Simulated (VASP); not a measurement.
Input of a VASP 6.6.1 run:

INCAR

```
  ALGO = Normal
  EDIFF = 1E-6
  EDIFFG = -0.005
  ENCUT = 600
  GGA = PE
  GGA_COMPAT = F
  IBRION = 2
  ISIF = 3
  ISMEAR = -1
  LASPH = T
  LCHARG = F
  LORBIT = 11
  LORBMOM = T
  LREAL = F
  LSORBIT = T
  LWAVE = F
  MAGMOM = 0 0 0
  NELM = 150
  NSW = 60
  PREC = Accurate
  SIGMA = 0.05
```

File KPOINTS:

```
k-points
0
Gamma
  18 18 18
```

Contents of POSCAR:

```
Zn
1.0
   -1.5589149808      1.5589149808      1.5589149808
    1.5589149808     -1.5589149808      1.5589149808
    1.5589149808      1.5589149808     -1.5589149808
Zn
1
Direct
    0.0000000000      0.0000000000      0.0000000000
```

Potentials or basis: VASP PAW PBE potentials, release 64 (Zn).

Launch:

```bash
$ cat potpaw_PBE.64/Zn/POTCAR > POTCAR
$ mpirun -np 1 vasp_ncl > vasp.out
```

Question: Predict the relaxed cell.

Answer: a = 2.715 Å, b = 2.715 Å, c = 2.715 Å, α = 109.47°, β = 109.47°, γ = 109.47°.

Question: Estimate the net moment.

Answer: 0.00 μB per cell.

Question: Predict the space group after relaxing (to 0.1 Å).

Answer: Im-3m (No. 229).

Final structure:
```
CELL_PARAMETERS angstrom
-1.56755 1.56755 1.56755
1.56755 -1.56755 1.56755
1.56755 1.56755 -1.56755
ATOMIC_POSITIONS crystal
Zn 0.00000 0.00000 0.00000
```

Time and hardware: the PBE cell relaxation with spin-orbit coupling behind this needed 88 s on one MPI rank of Intel Xeon 6975P-C (Granite Rapids). The host was shared with other jobs.
